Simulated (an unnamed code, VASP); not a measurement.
# Two plane-wave programs on GaH

INCAR

```
SYSTEM = GaH
PREC     = Accurate       ! precision mode
ENCUT    = 600            ! plane-wave cutoff, eV
EDIFF    = 1E-6           ! SCF threshold, eV
ISMEAR   = 0              ! smearing method
SIGMA    = 0.15           ! smearing width, eV
LREAL    = .False.        ! projectors in reciprocal space
LASPH    = .True.         ! aspherical terms in the spheres
NELM     = 60             ! most SCF steps
ALGO     = Normal         ! electronic algorithm
ISIF     = 3              ! what is computed and relaxed
LWAVE    = .False.        ! write WAVECAR
LCHARG   = .False.        ! write CHGCAR
GGA      = PE             ! functional
IBRION   = 2              ! ionic algorithm
NSW      = 36             ! ionic steps
EDIFFG   = -0.08          ! ionic threshold
```

KPOINTS

```
Automatic mesh
0
Gamma
  5 3 3
  0 0 0
```

POSCAR

```
GaH
1.0
    2.6882984000      0.0000000000      0.0000000000
    0.0000000000      4.4060050000      0.0000000000
   -0.2497936300      0.0000000000      4.7218574000
Ga H
2 2
Direct
    0.5452108900      0.7500000000      0.2996725000
    0.4547891100      0.2500000000      0.7003275000
    0.9881964400      0.7500000000      0.8155394600
    0.0118035600      0.2500000000      0.1844605400
```

Input for the unnamed code:

```yaml
crystal:
  lattice:
    - [2.6882984, 0.0, 0.0]
    - [0.0, 4.406005, 0.0]
    - [-0.24979363, 0.0, 4.7218574]
  atoms:
    - { symbol: Ga, position: [0.54521089, 0.75, 0.2996725] }
    - { symbol: Ga, position: [0.45478911, 0.25, 0.7003275] }
    - { symbol: H, position: [0.98819644, 0.75, 0.81553946] }
    - { symbol: H, position: [0.01180356, 0.25, 0.18446054] }
basis:
  ecutwfc: 420
kpoints:
  mp_grid: { grid: [5, 3, 3] }
hamiltonian:
  xc: pbe
scf:
  occupations: { method: gaussian, width: 0.15 }
  lower_state_search: "off"
output:
  forces: true
  stress: true
  eigenvalues: true
relax:
  adjacent_minimum: "off"
  f_tol: 0.08
  max_steps: 16
  cell: { stress_tol: 0.8 }
```

Change from the starting cell: species swapped into the TiPd type (P2_1/m, No. 11).

Alike in both runs: task relaxation of cell and atoms; functional PBE; k mesh 5 × 3 × 3; occupations gaussian, width 0.15 eV; no spin polarisation.

|  | VASP | unnamed code |
| --- | --- | --- |
| version | VASP 6.6.1 | unnamed code |
| potentials or method | VASP PAW PBE potentials, release 64 (Ga_d, H) | scalar-relativistic, plane waves, PAW |
| plane-wave cutoff (eV) | 600 | 420 |
| valence electrons in the cell | 28 | 28 |

The unnamed code gave:

```
gap on the k mesh at the Fermi level, each at its own relaxed structure (eV)  : none
relaxed volume (Å³/atom)                                                      : 11.85
relaxed length of the cell vector where the two differ most in proportion (Å) : 3.438
```

**Question.** Which values does VASP return?

**Answer.** gap on the k mesh at the Fermi level, each at its own relaxed structure (eV): none; relaxed volume (Å³/atom): 11.93; relaxed length of the cell vector where the two differ most in proportion (Å): 3.476.

A gap of «none» marks a metal or a gap that the smearing closes.

The k mesh is coarse, so the values compare programs but aren't converged.

How long it took:

|  | unnamed code | VASP |
| --- | --- | --- |
| wall time | 18 s | not given |
| run on | 1 thread | 1 core |
| processor | Arm Neoverse V1 | Intel Xeon 8259CL |
| launch command | `dft run input.yaml --threads 1 --pin off --max-ram 2560MiB --backend cpu --events-out ev --progress --plain --runs-dir out` | `mpirun -np 1 vasp_std > vasp.out` |

Each run was timed once on a host shared with other jobs, which can slow it. The unnamed code's time covers its whole relaxation, of 14 steps. The unnamed code was a development build.
